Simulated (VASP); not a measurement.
# RbCdCO3F (P-6m2) in VASP: notebook

The runs below take RbCdCO3F through single point, relaxation of cell and atoms, with LDA.

Everything below comes from runs of VASP 6.6.1. Logs are shortened: lines on timing, memory, paths and dates and some standing lists are left out, and cuts for length are marked.

## (1) The cell of the first run

The structure is hexagonal, space group P-6m2 (No. 187). The conventional cell has a = 4.992 Å, b = 4.992 Å, c = 4.460 Å, α = 90.00°, β = 90.00°, γ = 120.00°. Rb (site symmetry -6m2) has 6 O at 2.75 Å and 3 F at 2.88 Å and 6 Cd at 3.64 Å and 6 C at 3.64 Å within 3.7 Å. Cd (site symmetry -6m2) has 2 F at 2.23 Å and 6 O at 2.50 Å and 3 C at 2.88 Å within 2.9 Å. Within 1.7 Å of C (site symmetry -6m2) lie 3 O at 1.28 Å. O (site symmetry mm2) has 1 C at 1.28 Å within 1.7 Å. Within 2.9 Å of F (site symmetry -6m2) lie 2 Cd at 2.23 Å and 3 Rb at 2.88 Å.

## (2) Single point, LDA

INCAR reads:

```
PREC = Accurate
ENCUT = 520
EDIFF = 1E-6
ISMEAR = 0
SIGMA = 0.02
LREAL = False
LASPH = True
NELM = 80
ALGO = Normal
ISIF = 2
LWAVE = False
LCHARG = True
GGA = CA
LELF = True
LVHAR = True
NBANDS = 34
```

KPOINTS reads:

```
regular mesh
0
Gamma
  6 6 6
```

POSCAR reads:

```
RbCdCO3F
1.0
    4.9915590295      0.0000000000      0.0000000000
   -2.4957795147      4.3228169240      0.0000000000
    0.0000000000      0.0000000000      4.4604114462
Rb Cd C O F
1 1 1 3 1
Direct
    0.0000000000      0.0000000000      0.0000000000
    0.6666666667      0.3333333333      0.5000000000
    0.3333333333      0.6666666667      0.5000000000
    0.1856037081      0.3712074163      0.5000000000
    0.1856037081      0.8143962919      0.5000000000
    0.6287925837      0.8143962919      0.5000000000
    0.6666666667      0.3333333333      0.0000000000
```

Potentials or basis: VASP PAW LDA potentials, release 64 (Rb_sv, Cd, C, O, F).

On the command line:

```console
cat potpaw_LDA.64/Rb_sv/POTCAR potpaw_LDA.64/Cd/POTCAR potpaw_LDA.64/C/POTCAR potpaw_LDA.64/O/POTCAR potpaw_LDA.64/F/POTCAR > POTCAR
mpirun -np 1 vasp_std > vasp.out
```

OUTCAR:

```text
PREC = Accurate
   ENCUT = 520
   EDIFF = 1E-6
   ISMEAR = 0
   LREAL = False
   LASPH = True
   NELM = 80
   ISIF = 2
   GGA = CA

 ion  position               nearest neighbor table
   1  0.000  0.000  0.000-   5 2.75   5 2.75   4 2.75   4 2.75   6 2.75   6 2.75   7 2.88   7 2.88
                             7 2.88   2 3.64   3 3.64   2 3.64   3 3.64   3 3.64   2 3.64   3 3.64
   2  0.667  0.333  0.500-   7 2.23   7 2.23   6 2.50   4 2.50   5 2.50   5 2.50   6 2.50   4 2.50
                             3 2.88   3 2.88   3 2.88   1 3.64   1 3.64   1 3.64   1 3.64   1 3.64
   3  0.333  0.667  0.500-   4 1.28   5 1.28   6 1.28   2 2.88   2 2.88   2 2.88   1 3.64   1 3.64
                             1 3.64   1 3.64   1 3.64   1 3.64
   4  0.186  0.371  0.500-   3 1.28   2 2.50   2 2.50   1 2.75   1 2.75
   5  0.186  0.814  0.500-   3 1.28   2 2.50   2 2.50   1 2.75   1 2.75
   6  0.629  0.814  0.500-   3 1.28   2 2.50   2 2.50   1 2.75   1 2.75
   7  0.667  0.333  0.000-   2 2.23   2 2.23   1 2.88   1 2.88   1 2.88

  LATTYP: Found a hexagonal cell.
 ALAT       =     4.9915590295
 C/A-ratio  =     0.8935908440

  Lattice vectors:

 A1 = (   4.9915590295,   0.0000000000,   0.0000000000)
 A2 = (  -2.4957795147,   4.3228169240,   0.0000000000)
 A3 = (   0.0000000000,   0.0000000000,   4.4604114462)

Analysis of symmetry for initial positions (statically):
=====================================================================
 Subroutine PRICEL returns:
 Original cell was already a primitive cell.

 Routine SETGRP: Setting up the symmetry group for a
 hexagonal supercell.

 Subroutine GETGRP returns: Found 12 space group operations
 (whereof 12 operations were pure point group operations)
 out of a pool of 24 trial point group operations.

The static configuration has the point symmetry D_3h.

Analysis of symmetry for dynamics (positions and initial velocities):
=====================================================================
 Subroutine PRICEL returns:
 Original cell was already a primitive cell.

 Routine SETGRP: Setting up the symmetry group for a
 hexagonal supercell.

 Subroutine GETGRP returns: Found 12 space group operations
 (whereof 12 operations were pure point group operations)
 out of a pool of 24 trial point group operations.

The dynamic configuration has the point symmetry D_3h.

 Subroutine INISYM returns: Found 12 space group operations
 (whereof 12 operations are pure point group operations),
 and found     1 'primitive' translations

----------------------------------------------------------------------------------------

                                     Primitive cell

  volume of cell :      96.2450

  direct lattice vectors                    reciprocal lattice vectors
     4.991559030  0.000000000  0.000000000     0.200338210  0.115665319  0.000000000
    -2.495779515  4.322816924  0.000000000     0.000000000  0.231330639  0.000000000
     0.000000000  0.000000000  4.460411446     0.000000000  0.000000000  0.224194564

  length of vectors
     4.991559030  4.991559029  4.460411446     0.231330639  0.231330639  0.224194564

  position of ions in fractional coordinates (direct lattice)
     0.000000000  0.000000000  0.000000000
     0.666666667  0.333333333  0.500000000
     0.333333333  0.666666667  0.500000000
     0.185603708  0.371207416  0.500000000
     0.185603708  0.814396292  0.500000000
     0.628792584  0.814396292  0.500000000
     0.666666667  0.333333333  0.000000000

  ion indices of the primitive-cell ions
   primitive index   ion index
                 1           1
                 2           2
                 3           3
                 4           4
                 5           5
                 6           6
                 7           7

----------------------------------------------------------------------------------------

 KPOINTS: regular mesh

Automatic generation of k-mesh.
 Grid dimensions read from file:
 generate k-points for:    6    6    6

 Generating k-lattice:

  Cartesian coordinates                     Fractional coordinates (reciprocal lattice)
     0.033389702  0.019277553  0.000000000     0.166666667 -0.000000000  0.000000000
     0.000000000  0.038555106  0.000000000     0.000000000  0.166666667  0.000000000
     0.000000000  0.000000000  0.037365761     0.000000000  0.000000000  0.166666667

  Length of vectors
     0.038555106  0.038555106  0.037365761

  Shift w.r.t. Gamma in fractional coordinates (k-lattice)
     0.000000000  0.000000000  0.000000000

 Subroutine IBZKPT returns following result:
 ===========================================

 Found     28 irreducible k-points:

 Following reciprocal coordinates:
            Coordinates               Weight
  0.000000  0.000000  0.000000      1.000000
  0.166667  0.000000  0.000000      6.000000
  0.333333  0.000000  0.000000      6.000000
  0.500000  0.000000  0.000000      3.000000
  0.166667  0.166667  0.000000      6.000000
  0.333333  0.166667  0.000000     12.000000
[... 16 lines left out ...]
  0.166667  0.000000  0.500000      6.000000
  0.333333  0.000000  0.500000      6.000000
 [... further k-points ...]
   k-points           NKPTS =     28   k-points in BZ     NKDIM =     28   number of bands    NBANDS=     34
   number of dos      NEDOS =    301   number of ions     NIONS =      7
   total plane-waves  NPLWV =  57600
   dimension x,y,z NGX =    40 NGY =   40 NGZ =   36
   dimension x,y,z NGXF=    80 NGYF=   80 NGZF=   72
   ions per type =               1   1   1   3   1
   NGX,Y,Z   is equivalent  to a cutoff of  13.32, 13.32, 13.42 a.u.
   NGXF,Y,Z  is equivalent  to a cutoff of  26.64, 26.64, 26.84 a.u.
 SYSTEM =  unknown system
   PREC   = accura    normal or accurate (medium, high low for compatibility)
   ISTART =      0    job   : 0-new  1-cont  2-samecut
   ICHARG =      2    charge: 1-file 2-atom 10-const
   ISPIN  =      1    spin polarized calculation?
   LNONCOLLINEAR =      F non collinear calculations
   LSORBIT =      F    spin-orbit coupling
   LASPH  =      T    aspherical Exc in radial PAW
   ENCUT  =  520.0 eV  38.22 Ry    6.18 a.u.   9.28  9.28  8.29*2*pi/ulx,y,z
   NELM   =     80;   NELMIN=  2; NELMDL= -5     # of ELM steps
   EDIFF  = 0.1E-05   stopping-criterion for ELM
   LREAL  =      F    real-space projection
   EDIFFG = 0.1E-04   stopping-criterion for IOM
   NSW    =      0    number of steps for IOM
   IBRION =     -1    ionic relax: 0-MD 1-quasi-New 2-CG
   NFREE  =      0    steps in history (QN), initial steepest desc. (CG)
   ISIF   =      2    stress and relaxation
   ISYM   =      2    0-nonsym 1-usesym 2-fastsym
   POTIM  = 0.5000    time-step for ionic-motion
   TEBEG  =    0.0;   TEEND  =   0.0 temperature during run
   PSTRESS=    0.0 pullay stress
   NELECT =      50.0000    total number of electrons
   NUPDOWN=      -1.0000    fix difference up-down
   EMIN   =  10.00;   EMAX   =-10.00  energy-range for DOS
   EFERMI =   0.00;   METHOD = LEGACY
   ISMEAR =     0;   SIGMA  =   0.02  broadening in eV -4-tet -1-fermi 0-gaus
   EFERMI_NEDOS =   21; number of points for ismear=-14 and -15
   IALGO  =     38    algorithm
   IMIX   =      4    mixing-type and parameters
     AMIX     =   0.40;   BMIX     =  1.00
     AMIX_MAG =   1.60;   BMIX_MAG =  1.00
  volume/ion in A,a.u.               =      13.75        92.78
  Fermi-wavevector in a.u.,A,eV,Ry     =   1.316049  2.486973 23.565099  1.731986
  Thomas-Fermi vector in A             =   2.446189
   LORBIT       =      0    0 simple, 1 ext, 2 COOP (PROOUT), +10 PAW based schemes
   GGA     = CA    functional components
   LHFCALC =     F    Hartree Fock is set to
   AEXX    =    0.0000 exact exchange contribution
   IVDW    =     0    specifies the selected vdW correction
   LEPSILON=     F    determine dielectric tensor
   LRPA    =     F    only Hartree local field effects (RPA)
 non-spin polarized calculation
 Gauss-broadening in eV      SIGMA  =   0.02
  energy-cutoff  :      520.00
  volume of cell :       96.24
 maximum number of plane-waves:      2607
 NGX is ok and might be reduce to    40
   NGX = 19   NGY = 19   NGZ = 17

 number of electron      49.9999995 magnetization

 Free energy of the ion-electron system (eV)
  ---------------------------------------------------
  ext. energy  EPLUGINS =         0.00000000
  ---------------------------------------------------
  free energy    TOTEN  =       -44.22129408 eV

  energy without entropy =      -44.22129408  energy(sigma->0) =      -44.22129408

 E-fermi :   0.3495     XC(G=0): -10.3715

 val. band max:        0.1913102903   @ k =   0.0000   0.0000   0.5000
 cond. band min:       1.9991283316   @ k =   0.0000   0.0000   0.0000
 fundamental gap:      1.8078180413
 Fermi energy:         0.3495328430

 k-point     1 :       0.0000    0.0000    0.0000
  band No.  band energies     occupation
      1     -23.5383      2.00000
      2     -21.6837      2.00000
      3     -21.0679      2.00000
      4     -18.3324      2.00000
      5     -18.3324      2.00000
      6      -8.1050      2.00000
[... 26 lines left out ...]
     33      10.8477      0.00000
     34      11.2287      0.00000

 k-point     2 :       0.1667    0.0000    0.0000
  band No.  band energies     occupation
      1     -23.5254      2.00000
      2     -21.6799      2.00000
      3     -21.0779      2.00000
      4     -18.3583      2.00000
      5     -18.3314      2.00000
      6      -8.0951      2.00000
[... 26 lines left out ...]
     33      10.8939      0.00000
     34      11.1319      0.00000

 k-point     3 :       0.3333    0.0000    0.0000
  band No.  band energies     occupation
      1     -23.4992      2.00000
      2     -21.6712      2.00000
      3     -21.0987      2.00000
      4     -18.4094      2.00000
      5     -18.3292      2.00000
      6      -8.1238      2.00000
[... 26 lines left out ...]
     33      10.7500      0.00000
     34      10.9859      0.00000
[... 704 lines left out ...]
 k-point    23 :       0.1667    0.0000    0.5000
  band No.  band energies     occupation
      1     -23.4697      2.00000
      2     -21.7265      2.00000
      3     -21.0034      2.00000
      4     -18.3667      2.00000
      5     -18.3217      2.00000
      6      -9.1002      2.00000
[... 26 lines left out ...]
     33      10.6675      0.00000
     34      11.9283      0.00000

 k-point    24 :       0.3333    0.0000    0.5000
  band No.  band energies     occupation
      1     -23.4573      2.00000
      2     -21.6844      2.00000
      3     -21.0220      2.00000
      4     -18.4540      2.00000
      5     -18.3191      2.00000
      6      -8.7853      2.00000
[... 26 lines left out ...]
     33      10.8082      0.00000
     34      11.5743      0.00000

 [... further k-points ...]
[... 5 lines left out ...]
  --------------------------------------------------------------------------------------
  -------------------------------------------------------------------------------------
  Total        0.8942652      0.8942652      0.3078565      0.0000000     -0.0000000      0.0000000
  in kB       14.8867175     14.8867175      5.1248468      0.0000000     -0.0000000      0.0000000
  external PRESSURE =      11.6327606 kB  Pullay stress =       0.0000000 kB

 VOLUME and BASIS-vectors are now :
 -----------------------------------------------------------------------------
  energy-cutoff  :      520.00
  volume of cell :       96.24
      direct lattice vectors                 reciprocal lattice vectors
     4.991559030  0.000000000  0.000000000     0.200338210  0.115665319  0.000000000
    -2.495779515  4.322816924  0.000000000     0.000000000  0.231330639  0.000000000
     0.000000000  0.000000000  4.460411446     0.000000000  0.000000000  0.224194564

 POSITION                                       TOTAL-FORCE (eV/Angst)
 -----------------------------------------------------------------------------------
      0.00000      0.00000      0.00000         0.000000     -0.000000     -0.000000
      2.49578      1.44094      2.23021         0.000000     -0.000000     -0.000000
     -0.00000      2.88188      2.23021         0.000000     -0.000000     -0.000000
     -0.00000      1.60466      2.23021        -0.000000     -0.354069     -0.000000
     -1.10610      3.52049      2.23021        -0.306633      0.177035      0.000000
      1.10610      3.52049      2.23021         0.306633      0.177035      0.000000
      2.49578      1.44094      0.00000         0.000000      0.000000     -0.000000
 -----------------------------------------------------------------------------------
    total drift:                               -0.000004      0.000002      0.000000

  FREE ENERGIE OF THE ION-ELECTRON SYSTEM (eV)
  ---------------------------------------------------
  free  energy   TOTEN  =       -44.2212940763 eV

  energy  without entropy=      -44.2212940763  energy(sigma->0) =      -44.22129408
```

Run time: 46 s. Hardware: 1 thread of Intel Xeon 6975P-C (Granite Rapids), shared host; peak memory 0.26 GiB.

Results:

* Free energy: -44.2213 eV
* Pressure: 1.2 GPa
* Largest force: 0.354 eV/Å
* Band gap on the k mesh: 1.81 eV

Forces in eV/Å, atoms in the order of the input:
```
Rb   0.000  0.000  0.000
Cd   0.000  0.000  0.000
C    0.000  0.000  0.000
O    0.000 -0.354  0.000
O   -0.307  0.177  0.000
O    0.307  0.177  0.000
F    0.000  0.000  0.000
```

## (3) Relaxation of cell and atoms, LDA

This run uses another cell than the first one, of 15.33 Å³/atom.

INCAR reads:

```
PREC = Accurate
ENCUT = 600
EDIFF = 1E-7
ISMEAR = 0
SIGMA = 0.02
LREAL = False
LASPH = True
NELM = 80
ALGO = Normal
ISIF = 3
LWAVE = False
LCHARG = False
IBRION = 2
NSW = 70
EDIFFG = -0.005
```

KPOINTS reads:

```
Automatic mesh
0
Gamma
  6 6 6
```

POSCAR reads:

```
RbCdCO3F
1.0
    5.1754480542      0.0000000000      0.0000000000
   -2.5877240271      4.4820694909      0.0000000000
    0.0000000000      0.0000000000      4.6255369127
Rb Cd C O F
1 1 1 3 1
Direct
    0.0000000000      0.0000000000      0.0000000000
    0.6666666667      0.3333333333      0.5000000000
    0.3333333333      0.6666666667      0.5000000000
    0.1891507587      0.3783015173      0.5000000000
    0.1891507587      0.8108492413      0.5000000000
    0.6216984827      0.8108492413      0.5000000000
    0.6666666667      0.3333333333      0.0000000000
```

Potentials or basis: VASP PAW LDA potentials, release 64 (Rb_sv, Cd, C, O, F).

On the command line:

```console
cat potpaw_LDA.64/Rb_sv/POTCAR potpaw_LDA.64/Cd/POTCAR potpaw_LDA.64/C/POTCAR potpaw_LDA.64/O/POTCAR potpaw_LDA.64/F/POTCAR > POTCAR
mpirun -np 1 vasp_std > vasp.out
```

Wall time 11 min (1 thread of Intel Xeon 6975P-C (Granite Rapids), shared host); peak memory 0.31 GiB.

It converged, with:

```
Free energy                           : -44.2692 eV
Relaxed volume                        : 13.80 Å³/atom
Relaxed cell                          : a = 4.995 Å, b = 4.995 Å, c = 4.470 Å, α = 90.00°, β = 90.00°, γ = 120.00°
Space group after relaxing (to 0.1 Å) : P-6m2 (No. 187)
Energy gained by relaxing             : 33.1 meV/atom
Ionic steps                           : 16
Pressure after relaxing               : 0.0 GPa
Band gap on the k mesh                : 1.80 eV
```

The path:
| step | energy change (eV) | largest force (eV/Å) | pressure (GPa) | volume (Å³) |
| --- | --- | --- | --- | --- |
| 1 | 0.0000 | 0.2133 | -6.52 | 107.30 |
| 2 | -0.0301 | 3.3555 | 4.74 | 97.90 |
| 3 | -0.1148 | 1.5967 | -1.00 | 102.06 |
| 4 | -0.2251 | 0.4447 | 0.10 | 97.44 |
| 5 | -0.2297 | 0.1587 | 0.51 | 96.30 |
| 6 | -0.2297 | 0.1870 | 0.47 | 96.42 |
| 7 | -0.2301 | 0.0789 | -0.48 | 97.03 |
| 8 | -0.2305 | 0.0299 | -0.09 | 96.77 |
| 9 | -0.2308 | 0.0230 | -0.08 | 96.74 |
| 10 | -0.2313 | 0.0022 | -0.03 | 96.62 |
| 11 | -0.2314 | 0.0396 | 0.08 | 96.38 |
| 12 | -0.2316 | 0.0220 | 0.05 | 96.48 |
| 13 | -0.2316 | 0.0496 | 0.14 | 96.52 |
| 14 | -0.2316 | 0.0101 | 0.09 | 96.50 |
| 15 | -0.2316 | 0.0050 | -0.03 | 96.61 |
| 16 | -0.2316 | 0.0019 | 0.00 | 96.59 |

Final structure:
```
Rb Cd C O F
1.0
     4.99491    0.00000    0.00000
    -2.49746    4.32572    0.00000
     0.00000    0.00000    4.47019
Rb Cd C O F
1 1 1 3 1
Cartesian
  0.0000 0.0000 0.0000
  2.4975 1.4419 2.2351
  0.0000 2.8838 2.2351
  0.0000 1.6017 2.2351
  -1.1104 3.5249 2.2351
  1.1104 3.5249 2.2351
  2.4975 1.4419 0.0000
```

Levels at points of the mesh, in eV from the valence-band top:
```csv
k point,band 23,band 24,band 25,band 26,band 27,band 28
"(0.00, 0.00, 0.00)",-1.60,-1.60,0.00,1.80,6.04,6.10
"(0.50, 0.00, 0.00)",-1.57,-1.19,-0.09,4.26,5.84,5.96
"(0.00, 0.00, 0.50)",-1.26,-1.26,0.00,4.08,5.19,6.08
"(0.50, 0.00, 0.50)",-1.28,-1.27,-0.08,5.61,5.98,6.87
```
